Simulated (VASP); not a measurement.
CoTe, 2 atoms in the cell. The cell holds a cluster in a box, 2 atoms: a = 11.000 Å, b = 11.000 Å, c = 11.000 Å, α = 90.00°, β = 90.00°, γ = 90.00°. 

| Quantity | Value |
| --- | --- |
| Program | VASP 6.6.1 |
| Task | single point |
| Functional | PBE |
| Potentials or basis | VASP PAW PBE potentials, release 64 (Co, Te) |
| Cutoff | 520 eV |
| k mesh | 1 × 1 × 1 |
| Occupations | fermi-dirac, width 0.1 eV |
| Spin | collinear spin, ferromagnetic start |
| Starting moments | [3.0, 0.0] μB |
| Dipole correction | no |
| Further INCAR settings | ALGO = Normal; EDIFF = 1e-06; NBANDS = 18 |

Potentials or basis: VASP PAW PBE potentials, release 64 (Co, Te).

The run is started by

```bash
$ cat potpaw_PBE.64/Co/POTCAR potpaw_PBE.64/Te/POTCAR > POTCAR
$ mpirun -np 1 vasp_gam > vasp.out
```

Hardware: 1 thread of Intel(R) Xeon(R) Processor (Emerald Rapids), with other jobs on the host.

Problem. How long does it take, and how much memory?

Solution. It took 7 min on 1 thread of Intel(R) Xeon(R) Processor (Emerald Rapids), on a shared host, peak memory 1.4 GiB. Counts: scf iterations 35, k points 1.
